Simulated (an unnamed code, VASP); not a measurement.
**One calculation of Ca2Sc, two programs**

```
Ca Sc
1.0
     0.00000    4.76889    4.76889
     4.76889    0.00000    4.76889
     4.76889    4.76889    0.00000
Ca Sc
4 2
Direct
  0.62500 0.62500 0.62500
  0.12500 0.62500 0.62500
  0.62500 0.62500 0.12500
  0.62500 0.12500 0.62500
  0.00000 0.00000 0.00000
  0.25000 0.25000 0.25000
```

Alike in both runs: functional PBE; k mesh 4 × 4 × 4; occupations gaussian, width 0.1 eV; no spin polarisation.

The unnamed code relaxed the structure, and its values are those at the end. VASP's run is a single point on that final structure, the one shown.

|  | VASP | unnamed code |
| --- | --- | --- |
| version | VASP 6.6.1 | unnamed code |
| potentials or method | VASP PAW PBE potentials, release 64 (Ca_sv, Sc_sv) | scalar-relativistic, plane waves, PAW |
| plane-wave cutoff (eV) | 520 | 420 |
| valence electrons in the cell | 62 | 62 |

|  | VASP | unnamed code | unnamed code less VASP |
| --- | --- | --- | --- |
| gap on the k mesh at the Fermi level (eV) | none | none | - |
| pressure (GPa) | 0.0 | 0.0 | +0.01 |

A gap of «none» marks a metal or a gap that the smearing closes.

Run times:

|  | unnamed code | VASP |
| --- | --- | --- |
| wall time | 30 s | not given |
| run on | 1 thread | 1 core |
| processor | Arm Neoverse V1 | Intel Xeon Platinum 8259CL (Skylake/Cascade Lake) |
| launch command | `dft run input.yaml --threads 1 --pin off --max-ram 2560MiB --backend cpu --events-out ev --progress --plain --runs-dir out` | `mpirun -np 1 vasp_std > vasp.out` |

Each time is that of a single run on a shared host, so it is rough. The unnamed code's time covers its whole relaxation, of 7 steps. The unnamed code was a development build.
